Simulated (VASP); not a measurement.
A run of VASP 6.6.1:

The input POSCAR:

```
AlP
1.0
    0.0000000000      2.7789547475      2.7789547475
    2.7789547475      0.0000000000      2.7789547475
    2.7789547475      2.7789547475      0.0000000000
P Al
1 1
Direct
    0.7500000000      0.7500000000      0.7500000000
    0.0000000000      0.0000000000      0.0000000000
```

INCAR.step1

```
SYSTEM = AlP
PREC = Accurate ; ENCUT = 550
ISMEAR = -1 ; SIGMA = 0.05
LREAL = .False. ; LASPH = .True.
NELM = 120 ; NBANDS = 11
GGA = PE ; ALGO = Normal
EDIFF = 1E-5 ; LWAVE = .True.
LCHARG = .False. ; GGA_COMPAT = .False.
```

INCAR.step2

```
SYSTEM = AlP
PREC = Accurate ; ENCUT = 550
EDIFF = 1E-6 ; ISMEAR = -1
SIGMA = 0.05 ; LREAL = .False.
LASPH = .True. ; NELM = 120
ALGO = Normal ; ISIF = 2
LWAVE = .False. ; LCHARG = .True.
METAGGA = R2SCAN ; LMIXTAU = .True.
LELF = .True. ; LVHAR = .True.
NBANDS = 11 ; ISTART = 1
GGA_COMPAT = .False.
```

File KPOINTS:

```
Automatic mesh
0
Gamma
  8 8 8
  0 0 0
```

Potentials or basis: VASP PAW PBE potentials, release 64 (P, Al).

Command:

```console
$ cat potpaw_PBE.64/P/POTCAR potpaw_PBE.64/Al/POTCAR > POTCAR
$ cp INCAR.step1 INCAR
$ mpirun -np 1 vasp_std > vasp.out
$ cp INCAR.step2 INCAR
$ mpirun -np 1 vasp_std > vasp.out
```

Hardware: 1 thread of Intel Xeon 8259CL (shared host).

**Question.** How long does it take, and how much memory?

**Answer.** It took 96 s on 1 thread of Intel Xeon 8259CL, on a shared host, peak memory 0.17 GiB. Counts: k points 29.
